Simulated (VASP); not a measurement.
Input of a VASP 6.6.1 run:

File INCAR:

```
PREC = Accurate
ENCUT = 500
EDIFF = 1E-7
ISMEAR = 0
SIGMA = 0.1
LREAL = F
LASPH = T
NELM = 120
ALGO = Normal
ISIF = 3
LWAVE = F
LCHARG = F
GGA = PE
IBRION = 2
NSW = 100
EDIFFG = -0.01
GGA_COMPAT = F
NELMIN = 4
```

Contents of KPOINTS:

```
regular mesh
0
Gamma
  10 10 6
```

Contents of POSCAR:

```
W2Se
1.0
    4.0030860205      0.0000000000      0.0000000000
    0.0000000000      4.0030860205      0.0000000000
    0.0000000000      0.0000000000      6.9286998395
W Se
4 2
Direct
    0.0000000000      0.0000000000      0.0000000000
    0.5000000000      0.5000000000      0.0000000000
    0.0000000000      0.5000000000      0.2490104511
    0.5000000000      0.0000000000      0.7509895489
    0.0000000000      0.5000000000      0.6486195021
    0.5000000000      0.0000000000      0.3513804979
```

Potentials or basis: VASP PAW PBE potentials, release 64 (W_sv, Se).

Run with:

```sh
$ cat potpaw_PBE.64/W_sv/POTCAR potpaw_PBE.64/Se/POTCAR > POTCAR
$ mpirun -np 1 vasp_std > vasp.out
```

Q: What does it give for the space group after relaxing (to 0.1 Å)?

A: P4/nmm (No. 129).

Q: What does it give for the band gap on the k mesh?

A: Zero (bands 34 and 35 overlap by 0.96 eV).

Final structure:
```yaml
crystal:
  lattice:
    - [4.04350, 0.00000, 0.00000]
    - [0.00000, 4.04350, 0.00000]
    - [0.00000, 0.00000, 6.92129]
  atoms:
    - { symbol: W, position: [0.00000, 0.00000, 0.00000] }
    - { symbol: W, position: [0.50000, 0.50000, 0.00000] }
    - { symbol: W, position: [0.00000, 0.50000, 0.24344] }
    - { symbol: W, position: [0.50000, 0.00000, 0.75656] }
    - { symbol: Se, position: [0.00000, 0.50000, 0.64351] }
    - { symbol: Se, position: [0.50000, 0.00000, 0.35649] }
```

Caveat: spin-orbit coupling is left out, which moves the levels of the heavy elements.

The PBE cell relaxation behind this (6 atoms in its input) took 16 min (wall time) on one MPI rank of AMD EPYC 9R45 (Zen 5). The host was shared, so the time is rough.
